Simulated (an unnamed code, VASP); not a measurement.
## Al2Cu: VASP beside the unnamed code

Contents of INCAR:

```
SYSTEM = Al2Cu
  PREC = Accurate
  ENCUT = 520
  EDIFF = 1E-6
  ISMEAR = -1
  SIGMA = 0.15
  LREAL = .FALSE.
  LASPH = .TRUE.
  NELM = 80
  ALGO = Normal
  ISIF = 2
  LWAVE = .FALSE.
  LCHARG = .FALSE.
  GGA = PE
  NBANDS = 16
```

KPOINTS

```
Automatic mesh
0
G
  14 14 14
  0 0 0
```

POSCAR

```
Al2Cu
1.0
   -2.0588234897      2.0588234897      2.9116186518
    2.0588234897     -2.0588234897      2.9116186518
    2.0588234897      2.0588234897     -2.9116186518
Al Cu
2 1
Direct
    0.7500000000      0.2500000000      0.5000000000
    0.2500000000      0.7500000000      0.5000000000
    0.5000000000      0.5000000000      0.0000000000
```

Input for the unnamed code:

```yaml
crystal:
  lattice:
    - [-2.0588234897, 2.0588234897, 2.9116186518]
    - [2.0588234897, -2.0588234897, 2.9116186518]
    - [2.0588234897, 2.0588234897, -2.9116186518]
  atoms:
    - { symbol: Al, position: [0.75, 0.25, 0.5] }
    - { symbol: Al, position: [0.25, 0.75, 0.5] }
    - { symbol: Cu, position: [0.5, 0.5, 0.0] }
basis:
  ecutwfc: 420
kpoints:
  mp_grid: { grid: [14, 14, 14] }
hamiltonian:
  xc: pbe
scf:
  occupations: { method: fermi_dirac, width: 0.15 }
output:
  forces: true
  stress: true
  eigenvalues: true
```

Alike in both runs: task single point; functional PBE; k mesh 14 × 14 × 14; occupations fermi-dirac, width 0.15 eV; no spin polarisation.

|  | VASP | unnamed code |
| --- | --- | --- |
| version | VASP 6.6.1 | unnamed code |
| potentials or method | VASP PAW PBE potentials, release 64 (Al, Cu) | scalar-relativistic, plane waves, PAW |
| plane-wave cutoff (eV) | 520 | 420 |
| valence electrons in the cell | 17 | 25 |

The unnamed code gave:

| Item | Value |
| --- | --- |
| gap on the k mesh at the Fermi level (eV) | none |
| pressure (GPa) | -1.8 |

Estimate VASP's values.

gap on the k mesh at the Fermi level (eV): none; pressure (GPa): -1.7.

A gap of «none» marks a metal or a gap that the smearing closes. VASP's potentials hold 17 valence electrons a cell and the unnamed code's 25, so a difference there can come from the potentials and not from the codes. The unnamed code's warnings: structure snapped to symmetry.

Run times:

|  | VASP | unnamed code |
| --- | --- | --- |
| wall time | not given | 3.6 s |
| run on | 1 core | 1 thread |
| processor | Intel Xeon Platinum 8259CL (Skylake/Cascade Lake) | AMD EPYC 7R43 (Zen 3) |
| launch command | `mpirun -np 1 vasp_std > vasp.out` | `dft run input.yaml --threads 1 --pin off --max-ram 3072MiB --backend cpu --events-out ev --progress --plain --runs-dir out` |

Each run was timed once on a shared host, so it is rough. A run may also have computed things that aren't shown. The unnamed code was a development build.
